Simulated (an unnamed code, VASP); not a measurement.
**One calculation of Ga3As2P, two programs**

```
Ga P As
1.0
     1.95074   -3.51303   -0.00376
    -5.86781   -3.52203    0.12890
     0.16256    0.08321   -9.95857
Ga P As
6 2 4
Direct
  0.01335 0.00313 0.00520
  0.49324 0.49862 0.00538
  0.48909 0.83307 0.32894
  0.00437 0.32589 0.32684
  0.98930 0.66144 0.66143
  0.51401 0.16887 0.66854
  0.48480 0.83498 0.08483
  0.01224 0.32607 0.09046
  0.99582 0.66482 0.40459
  0.50965 0.17774 0.40988
  0.00970 0.00208 0.76214
  0.48446 0.50330 0.75178
```

Change from the starting cell: cell x2, atoms moved at random (sigma 0.05 Å) and cell strained at random (1.5 %), then relaxed without symmetry.

Alike in both runs: task relaxation of cell and atoms; functional PBE; k mesh 4 × 2 × 2; occupations gaussian, width 0.1 eV; no spin polarisation.

```csv
,VASP,unnamed code
version,VASP 6.6.1,unnamed code
potentials or method,"VASP PAW PBE potentials, release 64 (Ga_d, P, As)","scalar-relativistic, plane waves, PAW"
plane-wave cutoff (eV),500,420
valence electrons in the cell,108,148
```

|  | VASP | unnamed code | unnamed code less VASP |
| --- | --- | --- | --- |
| gap on the k mesh at the Fermi level, each at its own relaxed structure (eV) | 0.49 | 0.51 | +0.021 |
| relaxed volume (Å³/atom) | 22.73 | 22.68 | -0.050 |
| relaxed length of the cell vector where the two differ most in proportion (Å) | 9.801 | 9.791 | -0.0101 |

VASP's potentials hold 108 valence electrons a cell and the unnamed code's 148, so a difference there can come from the potentials and not from the codes.

The k mesh is coarse, so the values compare programs but aren't converged.

Cost of the runs:

|  | VASP | unnamed code |
| --- | --- | --- |
| wall time | not given | 16 s |
| run on | 1 core | 4 threads |
| processor | Intel Xeon Platinum 8175M (Skylake/Cascade Lake) | Intel Xeon 6975P-C (Granite Rapids) |
| launch command | `mpirun -np 1 vasp_std > vasp.out` | `dft run input.yaml --threads 4 --pin off --max-ram 8192MiB --backend cpu --events-out ev --progress --plain --runs-dir out` |

Each time is that of a single run on a host shared with other jobs, which can slow it. The unnamed code's time covers its whole relaxation, of 5 steps. The unnamed code was a development build. These times show the scale of the cost.
